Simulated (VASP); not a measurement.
A run of VASP 6.6.1 is set up as follows.

File INCAR:

```
SYSTEM = Rh
ALGO = Normal
EDIFF = 1E-6
ENCUT = 500
GGA = PE
GGA_COMPAT = .FALSE.
ISIF = 2
ISMEAR = 0
LASPH = .TRUE.
LCHARG = .TRUE.
LELF = .TRUE.
LREAL = .FALSE.
LVHAR = .TRUE.
LWAVE = .FALSE.
NBANDS = 14
NELM = 120
PREC = Accurate
SIGMA = 0.1
```

The input KPOINTS:

```
k-points
0
G
  18 18 18
  0 0 0
```

Contents of POSCAR:

```
Rh
1.0
   -1.6528862080      1.6528862080      1.6528862080
    1.6528862080     -1.6528862080      1.6528862080
    1.6528862080      1.6528862080     -1.6528862080
Rh
1
Direct
    0.0000000000      0.0000000000      0.0000000000
```

Potentials or basis: VASP PAW PBE potentials, release 64 (Rh_pv).

Launch:

```console
$ cat potpaw_PBE.64/Rh_pv/POTCAR > POTCAR
$ mpirun -np 1 vasp_std > vasp.out
```

Q: Estimate the band gap on the k mesh.

A: Zero (an odd number of electrons rules out a gap without spin polarisation).

Q: Predict the pressure.

A: -28.8 GPa.

Caveat: the cell differs from its parent crystal (Zr replaced by Rh, lengths x 0.887, strained); the cell stands under tension.

Cost: the PBE single point behind this took 56 s of wall time on one MPI rank of Intel Xeon 8259CL. The host was shared with other jobs, which can slow a run.
